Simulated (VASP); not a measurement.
# Te2Mo (R3m) in VASP: a series of runs

Te2Mo is run at these levels: PBE; tasks: single point.

Program: VASP 6.6.1. These are calculated values, not measurements. Logs are shortened: lines on timing, memory, paths and dates and some standing lists are left out, and cuts for length are marked.

## 1. The cell of the first run

Symmetry: R3m, No. 160, trigonal system. The conventional cell has a = 3.557 Å, b = 3.557 Å, c = 23.685 Å, α = 90.00°, β = 90.00°, γ = 120.00°. Mo (site symmetry 3m) has 6 Te at 2.74 Å and 6 Mo at 3.56 Å within 3.6 Å. Within 3.7 Å of Te (site symmetry 3m) lie 3 Mo at 2.74 Å and 7 Te at 3.56 to 3.62 Å. Te (site symmetry 3m) has 3 Mo at 2.74 Å and 7 Te at 3.56 to 3.62 Å within 3.7 Å.

## 2. Single point, PBE

INCAR

```
PREC = Accurate ; ENCUT = 500
EDIFF = 1E-6 ; ISMEAR = 0
SIGMA = 0.02 ; LREAL = False
LASPH = True ; NELM = 120
ALGO = Normal ; ISIF = 2
LWAVE = False ; LCHARG = True
GGA = PE ; LELF = True
LVHAR = True ; NBANDS = 20
GGA_COMPAT = False
```

KPOINTS

```
regular mesh
0
Gamma
  12 12 12
```

POSCAR

```
Te2Mo
1.0
    1.7783101142      1.0267078231      7.8948558690
   -1.7783101142      1.0267078231      7.8948558690
    0.0000000000     -2.0534156463      7.8948558690
Mo Te
1 2
Direct
    0.6667830376      0.6667830376      0.6667830376
    0.4097576104      0.4097576104      0.4097576104
    0.2571263520      0.2571263520      0.2571263520
```

Potentials or basis: VASP PAW PBE potentials, release 64 (Mo_sv, Te).

Command:

```bash
$ cat potpaw_PBE.64/Mo_sv/POTCAR potpaw_PBE.64/Te/POTCAR > POTCAR
$ mpirun -np 1 vasp_std > vasp.out
```

OUTCAR:

```text
PREC = Accurate
   ENCUT = 500
   EDIFF = 1E-6
   ISMEAR = 0
   LREAL = False
   LASPH = True
   NELM = 120
   ISIF = 2
   GGA = PE

 ion  position               nearest neighbor table
   1  0.667  0.667  0.667-   2 2.74   2 2.74   2 2.74   3 2.74   3 2.74   3 2.74
   2  0.410  0.410  0.410-   1 2.74   1 2.74   1 2.74   3 3.62
   3  0.257  0.257  0.257-   1 2.74   1 2.74   1 2.74   2 3.62

  LATTYP: Found a trigonal (rhomboedric) cell.
 ALAT       =     8.1575281188
 COS(alpha) =     0.9049553154

  Lattice vectors:

 A1 = (   1.7783101142,   1.0267078231,   7.8948558690)
 A2 = (  -1.7783101142,   1.0267078231,   7.8948558690)
 A3 = (   0.0000000000,  -2.0534156463,   7.8948558690)

Analysis of symmetry for initial positions (statically):
=====================================================================
 Subroutine PRICEL returns:
 Original cell was already a primitive cell.

 Routine SETGRP: Setting up the symmetry group for a
 trigonal (rhombohedral) supercell.

 Subroutine GETGRP returns: Found  6 space group operations
 (whereof  6 operations were pure point group operations)
 out of a pool of 12 trial point group operations.

The static configuration has the point symmetry C_3v.

Analysis of symmetry for dynamics (positions and initial velocities):
=====================================================================
 Subroutine PRICEL returns:
 Original cell was already a primitive cell.

 Routine SETGRP: Setting up the symmetry group for a
 trigonal (rhombohedral) supercell.

 Subroutine GETGRP returns: Found  6 space group operations
 (whereof  6 operations were pure point group operations)
 out of a pool of 12 trial point group operations.

The dynamic configuration has the point symmetry C_3v.

 Subroutine INISYM returns: Found  6 space group operations
 (whereof  6 operations are pure point group operations),
 and found     1 'primitive' translations

----------------------------------------------------------------------------------------

                                     Primitive cell

  volume of cell :      86.4868

  direct lattice vectors                    reciprocal lattice vectors
     1.778310114  1.026707823  7.894855869     0.281165808  0.162331155  0.042221586
    -1.778310114  1.026707823  7.894855869    -0.281165808  0.162331155  0.042221586
     0.000000000 -2.053415646  7.894855869     0.000000000 -0.324662310  0.042221586

[... 75 lines left out ...]
 SYSTEM =  unknown system
   PREC   = accura    normal or accurate (medium, high low for compatibility)
   ISTART =      0    job   : 0-new  1-cont  2-samecut
   ICHARG =      2    charge: 1-file 2-atom 10-const
   ISPIN  =      1    spin polarized calculation?
   LNONCOLLINEAR =      F non collinear calculations
   LSORBIT =      F    spin-orbit coupling
   LASPH  =      T    aspherical Exc in radial PAW
   ENCUT  =  500.0 eV  36.75 Ry    6.06 a.u.  14.87 14.87 14.87*2*pi/ulx,y,z
   NELM   =    120;   NELMIN=  2; NELMDL= -5     # of ELM steps
   EDIFF  = 0.1E-05   stopping-criterion for ELM
   LREAL  =      F    real-space projection
[... 7 lines left out ...]
   TEBEG  =    0.0;   TEEND  =   0.0 temperature during run
   PSTRESS=    0.0 pullay stress
   NELECT =      26.0000    total number of electrons
   NUPDOWN=      -1.0000    fix difference up-down
   EMIN   =  10.00;   EMAX   =-10.00  energy-range for DOS
   EFERMI =   0.00;   METHOD = LEGACY
   ISMEAR =     0;   SIGMA  =   0.02  broadening in eV -4-tet -1-fermi 0-gaus
   EFERMI_NEDOS =   21; number of points for ismear=-14 and -15
   IALGO  =     38    algorithm
   IMIX   =      4    mixing-type and parameters
     AMIX     =   0.40;   BMIX     =  1.00
     AMIX_MAG =   1.60;   BMIX_MAG =  1.00
  volume/ion in A,a.u.               =      28.83       194.55
  Fermi-wavevector in a.u.,A,eV,Ry     =   1.096687  2.072438 16.364030  1.202722
  Thomas-Fermi vector in A             =   2.233033
   LORBIT       =      0    0 simple, 1 ext, 2 COOP (PROOUT), +10 PAW based schemes
   GGA     = PE    functional components
   LHFCALC =     F    Hartree Fock is set to
   AEXX    =    0.0000 exact exchange contribution
   IVDW    =     0    specifies the selected vdW correction
   LEPSILON=     F    determine dielectric tensor
   LRPA    =     F    only Hartree local field effects (RPA)
 non-spin polarized calculation
 Gauss-broadening in eV      SIGMA  =   0.02
  energy-cutoff  :      500.00
  volume of cell :       86.49
 maximum number of plane-waves:      2237
   NGX = 29   NGY = 29   NGZ = 29

 number of electron      26.0000001 magnetization

 Free energy of the ion-electron system (eV)
  ---------------------------------------------------
  ext. energy  EPLUGINS =         0.00000000
  ---------------------------------------------------
  free energy    TOTEN  =       -18.03475062 eV

  energy without entropy =      -18.03475062  energy(sigma->0) =      -18.03475062

 E-fermi :   6.3556     XC(G=0):  -9.5231

 val. band max:        6.2608025785   @ k =  -0.1667   0.5000   0.1667
 cond. band min:       7.3341005043   @ k =  -0.1667   0.5000   0.1667
 fundamental gap:      1.0732979259
 Fermi energy:         6.3555625546

 k-point     1 :       0.0000    0.0000    0.0000
  band No.  band energies     occupation
      1     -54.4278      2.00000
      2     -28.5730      2.00000
      3     -28.4704      2.00000
      4     -28.4704      2.00000
      5      -6.2961      2.00000
      6      -5.2808      2.00000
[... 541 lines left out ...]
     19      13.1891      0.00000
     20      13.6000      0.00000

 [... further k-points ...]

------------------------ aborting loop because EDIFF is reached ----------------------------------------

  FORCE on cell =-STRESS in cart. coord.  units (eV):
  Direction    XX          YY          ZZ          XY          YZ          ZX
  --------------------------------------------------------------------------------------
  -------------------------------------------------------------------------------------
  Total       -0.0001175     -0.0001175      0.0491483      0.0000000     -0.0000000      0.0000000
  in kB       -0.0021766     -0.0021766      0.9104784      0.0000000     -0.0000000      0.0000000
  external PRESSURE =       0.3020418 kB  Pullay stress =       0.0000000 kB

 VOLUME and BASIS-vectors are now :
 -----------------------------------------------------------------------------
  energy-cutoff  :      500.00
  volume of cell :       86.49
      direct lattice vectors                 reciprocal lattice vectors
     1.778310114  1.026707823  7.894855869     0.281165808  0.162331155  0.042221586
    -1.778310114  1.026707823  7.894855869    -0.281165808  0.162331155  0.042221586
     0.000000000 -2.053415646  7.894855869     0.000000000 -0.324662310  0.042221586

 POSITION                                       TOTAL-FORCE (eV/Angst)
 -----------------------------------------------------------------------------------
      0.00000     -0.00000     15.79247         0.000000     -0.000000      0.000449
      0.00000     -0.00000      9.70493         0.000000     -0.000000      0.016791
      0.00000     -0.00000      6.08993         0.000000      0.000000     -0.017241
 -----------------------------------------------------------------------------------
    total drift:                                0.000000      0.000000     -0.000544

  FREE ENERGIE OF THE ION-ELECTRON SYSTEM (eV)
  ---------------------------------------------------
  free  energy   TOTEN  =       -18.0347506181 eV

  energy  without entropy=      -18.0347506181  energy(sigma->0) =      -18.03475062
```

Run time: 31 min. Hardware: 1 thread of Oxide Virtual Turin-like, shared host; peak memory 0.61 GiB.

Results:

| Property | Result |
| --- | --- |
| Free energy | -18.0348 eV |
| Pressure | 0.0 GPa |
| Largest force | 0.017 eV/Å |
| Band gap on the k mesh | 1.07 eV |

Forces on the atoms (eV/Å):
```
Mo   0.000  0.000  0.000
Te   0.000  0.000  0.017
Te   0.000  0.000 -0.017
```

Caveat: spin-orbit coupling is left out, which moves the levels of the heavy elements. A k mesh can miss the band edges.

## 3. Single point, PBE

INCAR

```
SYSTEM = Te2Mo
PREC = Accurate
ENCUT = 500
EDIFF = 1E-6
ISMEAR = 0
SIGMA = 0.02
LREAL = .False.
LASPH = .True.
NELM = 120
ALGO = Normal
ISIF = 2
LWAVE = .False.
LCHARG = .False.
GGA = PE
NBANDS = 20
GGA_COMPAT = .False.
```

KPOINTS

```
regular mesh
0
Gamma
  12 12 12
  0 0 0
```

POSCAR is that of step 2.

Potentials or basis: VASP PAW PBE potentials, release 64 (Mo_sv, Te).

Command:

```bash
$ cat potpaw_PBE.64/Mo_sv/POTCAR potpaw_PBE.64/Te/POTCAR > POTCAR
$ mpirun -np 1 vasp_std > vasp.out
```

Run time: 23 min. Hardware: 1 thread of Oxide Virtual Turin-like, shared host; peak memory 0.61 GiB.

Results (log left out):

```yaml
Free_energy: -18.0348 eV
Pressure: 0.0 GPa
Largest_force: 0.017 eV/Å
Band_gap_on_the_k_mesh: 1.07 eV
```

Forces in eV/Å, atoms in the order of the input:
```
Mo   0.000  0.000  0.000
Te   0.000  0.000  0.017
Te   0.000  0.000 -0.017
```

Stress tensor (GPa, compression positive):
```
0.00 0.00 0.00
0.00 0.00 0.00
0.00 0.00 0.09
```

Levels at points of the mesh, in eV from the valence-band top:
```csv
k point,band 9,band 10,band 11,band 12,band 13,band 14,band 15,band 16,band 17,band 18
"(0.00, 0.00, 0.00)",-1.64,-1.06,-0.88,-0.88,-0.68,3.02,3.02,3.34,3.34,4.96
"(0.50, 0.00, 0.00)",-3.35,-2.28,-1.50,-0.77,-0.29,1.40,1.68,3.31,3.56,3.90
"(0.50, 0.50, 0.00)",-3.22,-2.26,-1.73,-0.68,-0.35,1.39,1.75,3.04,3.71,4.22
"(0.50, 0.50, 0.50)",-1.64,-1.64,-0.87,-0.87,-0.15,3.06,3.06,3.30,3.30,6.11
```

Caveat: spin-orbit coupling is left out, which moves the levels of the heavy elements. A k mesh can miss the band edges.
